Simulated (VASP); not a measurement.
PbS, 2 atoms in the cell. The structure is orthorhombic, space group Immm (No. 71). The conventional cell has a = 4.093 Å, b = 4.167 Å, c = 5.788 Å, α = 90.00°, β = 90.00°, γ = 90.00°. Within 3.8 Å of Pb (site symmetry mmm) lie 6 S at 2.89 to 2.92 Å. S (site symmetry mmm) has 6 Pb at 2.89 to 2.92 Å within 3.8 Å. 

- Program: VASP 6.6.1
- Task: single point
- Functional: LDA
- Potentials or basis: VASP PAW LDA potentials, release 64 (Pb_d, S)
- Cutoff: 500 eV
- k mesh: 10 × 10 × 10
- Occupations: gaussian, width 0.01 eV
- Spin: no spin polarisation
- Dipole correction: no
- Further INCAR settings: ALGO = Normal; EDIFF = 1e-06; NBANDS = 17

Potentials or basis: VASP PAW LDA potentials, release 64 (Pb_d, S).

Launch:

```console
$ cat potpaw_LDA.64/Pb_d/POTCAR potpaw_LDA.64/S/POTCAR > POTCAR
$ mpirun -np 1 vasp_std > vasp.out
```

Hardware: 1 thread of Intel Xeon 8481C, with other jobs on the host.

Task: How long does it take, and how much memory?

Result: It took 98 s on 1 thread of Intel Xeon 8481C (shared host), peak memory 0.25 GiB. Counts: scf iterations 12, k points 171.
